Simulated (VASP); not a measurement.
Set up this calculation in VASP 6.6.1, as the native input.

```yaml
Task: single point
Functional: r2SCAN
Potentials_or_basis: VASP PAW PBE potentials, release 64 (Sc_sv, C)
Cutoff: 520 eV
k_mesh: 15 × 15 × 15
Occupations: gaussian, width 0.1 eV
Spin: no spin polarisation
Dipole_correction: no
Further_INCAR_settings: ALGO = Normal; EDIFF = 1e-06; NBANDS = 20
```

The system is Sc2C.

```
Sc C
1.0
     1.66754    0.96276    5.52066
    -1.66754    0.96276    5.52066
     0.00000   -1.92551    5.52066
Sc C
2 1
Direct
  0.74098 0.74098 0.74098
  0.25902 0.25902 0.25902
  0.00000 0.00000 0.00000
```

One way to write it, as run:

POSCAR

```
Sc2C
1.0
    1.6675415271      0.9627555495      5.5206561557
   -1.6675415271      0.9627555495      5.5206561557
    0.0000000000     -1.9255110991      5.5206561557
Sc C
2 1
Direct
    0.7409812736      0.7409812736      0.7409812736
    0.2590187264      0.2590187264      0.2590187264
    0.0000000000      0.0000000000      0.0000000000
```

INCAR.step1

```
SYSTEM = Sc2C
PREC = Accurate
ENCUT = 520
ISMEAR = 0
SIGMA = 0.1
LREAL = .FALSE.
LASPH = .TRUE.
NELM = 100
NBANDS = 20
GGA = PE
ALGO = Normal
EDIFF = 1E-4
LWAVE = .TRUE.
LCHARG = .FALSE.
```

INCAR.step2

```
SYSTEM = Sc2C
PREC = Accurate
ENCUT = 520
EDIFF = 1E-6
ISMEAR = 0
SIGMA = 0.1
LREAL = .FALSE.
LASPH = .TRUE.
NELM = 100
ALGO = Normal
ISIF = 2
LWAVE = .FALSE.
LCHARG = .TRUE.
METAGGA = R2SCAN
LMIXTAU = .TRUE.
LELF = .TRUE.
LVHAR = .TRUE.
NBANDS = 20
ISTART = 1
```

KPOINTS

```
regular mesh
0
G
  15 15 15
  0 0 0
```

Potentials or basis: VASP PAW PBE potentials, release 64 (Sc_sv, C).

Command:

```sh
$ cat potpaw_PBE.64/Sc_sv/POTCAR potpaw_PBE.64/C/POTCAR > POTCAR
$ cp INCAR.step1 INCAR
$ mpirun -np 1 vasp_std > vasp.out
$ cp INCAR.step2 INCAR
$ mpirun -np 1 vasp_std > vasp.out
```

Results of the run:

The pressure is 0.7 GPa and the largest force is 0.096 eV/Å. The band gap on the k mesh is zero (bands 13 and 14 overlap by 0.18 eV).

Caveat: the PAW data sets were made with another functional, which shifts forces and pressure a little.

It took 33 min on 1 thread of Intel(R) Xeon(R) 6975P-C (Granite Rapids), on a shared host, peak memory 0.59 GiB.
